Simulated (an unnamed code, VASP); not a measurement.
SnO2: VASP beside the unnamed code

```
CELL_PARAMETERS angstrom
-1.94546 1.94546 5.29633
1.94546 -1.94546 5.29633
1.94546 1.94546 -5.29633
ATOMIC_POSITIONS crystal
Sn 0.75000 0.25000 0.50000
Sn 0.00000 0.00000 0.00000
O 0.80120 0.80120 0.00000
O 0.94880 0.44880 0.50000
O 0.19880 0.19880 0.00000
O 0.55120 0.05120 0.50000
```

Alike in both runs: functional LDA; k mesh 10 × 10 × 10; occupations gaussian, width 0.05 eV; no spin polarisation.

The unnamed code relaxed the structure, and its values are those at the end. VASP's run is a single point on that final structure, the one shown.

|  | VASP | unnamed code |
| --- | --- | --- |
| version | VASP 6.6.1 | unnamed code |
| potentials or method | VASP PAW LDA potentials, release 64 (Sn_d, O) | scalar-relativistic, plane waves, PAW |
| plane-wave cutoff (eV) | 520 | 520 |
| valence electrons in the cell | 52 | 52 |

|  | VASP | unnamed code | unnamed code less VASP |
| --- | --- | --- | --- |
| gap on the k mesh at the Fermi level (eV) | 1.76 | 1.73 | -0.027 |
| least direct gap on the mesh (eV) | 2.05 | 2.02 | -0.030 |
| pressure (GPa) | 2.2 | 0.9 | -1.24 |
| rms of the force components (eV/Å) | 0.011 | 0.001 | -0.0104 |

The unnamed code warns that its potentials were made for another functional, while VASP's fit it. LDA's correlation is that of Perdew and Zunger in VASP and of Perdew and Wang (1992) in the unnamed code. The unnamed code's warnings: stress scf threshold loose.

Cost of the runs:

- unnamed code: 38 s of wall time on 2 threads of an Arm Neoverse V1, started by `dft run input.yaml --threads 2 --pin off --max-ram 4096MiB --backend cpu --events-out ev --progress --plain --runs-dir out`.

Each run was timed once on a shared host, so it is rough. The unnamed code's time covers its whole relaxation, of 4 steps. The unnamed code was a development build. These times show the scale of the cost.
